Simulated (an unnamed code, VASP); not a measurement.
Two plane-wave programs on Ni

INCAR

```
PREC = Accurate
ENCUT = 520
EDIFF = 1E-7
ISMEAR = -1
SIGMA = 0.05
LREAL = False
LASPH = True
NELM = 150
ALGO = Normal
ISIF = 2
LWAVE = False
LCHARG = False
ISPIN = 2
MAGMOM = 0.527 0.527
LORBIT = 11
LMAXMIX = 4
GGA = PS
NBANDS = 21
```

The input KPOINTS:

```
regular mesh
0
Gamma
  13 13 13
```

POSCAR

```
Ni
1.0
    0.0000000000      2.3442058457      2.3442058457
    2.3442058457      0.0000000000      2.3442058457
    2.3442058457      2.3442058457      0.0000000000
Ni
2
Direct
    0.0000000000      0.0000000000      0.0000000000
    0.5000000000      0.5000000000      0.5000000000
```

Input for the unnamed code:

```yaml
crystal:
  lattice:
    - [0.0, 2.3442058457, 2.3442058457]
    - [2.3442058457, 0.0, 2.3442058457]
    - [2.3442058457, 2.3442058457, 0.0]
  atoms:
    - { symbol: Ni, position: [0.0, 0.0, 0.0], spin: 0.527 }
    - { symbol: Ni, position: [0.5, 0.5, 0.5], spin: 0.527 }
hamiltonian:
  xc: pbesol
  pseudopotentials:
    kind: paw
    paw:
      Ni: "pseudopotentials/Ni.paw"
basis:
  ecutwfc: 420
  fft_grid_basis: typed
kpoints:
  mp_grid: { grid: [13, 13, 13], shift: [0, 0, 0] }
magnetization:
  spin_polarized: true
scf:
  occupations: { method: fermi_dirac, width: 0.05 }
  lower_state_search: "off"
output:
  stress: true
  write_density: true
  write_potential: true
  elf: true
  volumetric_format: npy
```

Alike in both runs: task single point; functional PBEsol; k mesh 13 × 13 × 13; occupations fermi-dirac, width 0.05 eV; collinear spin.

|  | VASP | unnamed code |
| --- | --- | --- |
| version | VASP 6.6.1 | unnamed code |
| potentials or method | VASP PAW PBE potentials, release 64 (Ni) | plane waves (420 eV) with PAW, scalar-relativistic |
| plane-wave cutoff (eV) | 520 | 420 |
| valence electrons in the cell | 20 | 36 |

```tsv
	VASP	unnamed code	unnamed code less VASP
pressure (GPa)	-9.9	-9.9	+0.02
net moment per atom (μB)	0.58	0.60	+0.013
size of the moment on the site where the two differ most (μB)	0.59	0.61	+0.025
```

VASP's potentials were made for PBE, not for PBEsol, and the unnamed code warns of the same on its side. Site moments also hang on the region over which each program counts them. The functional is the same, so the differences come from potentials, cutoffs and numerics. VASP's potentials hold 20 valence electrons a cell and the unnamed code's 36, so a difference there can come from the potentials and not from the codes.
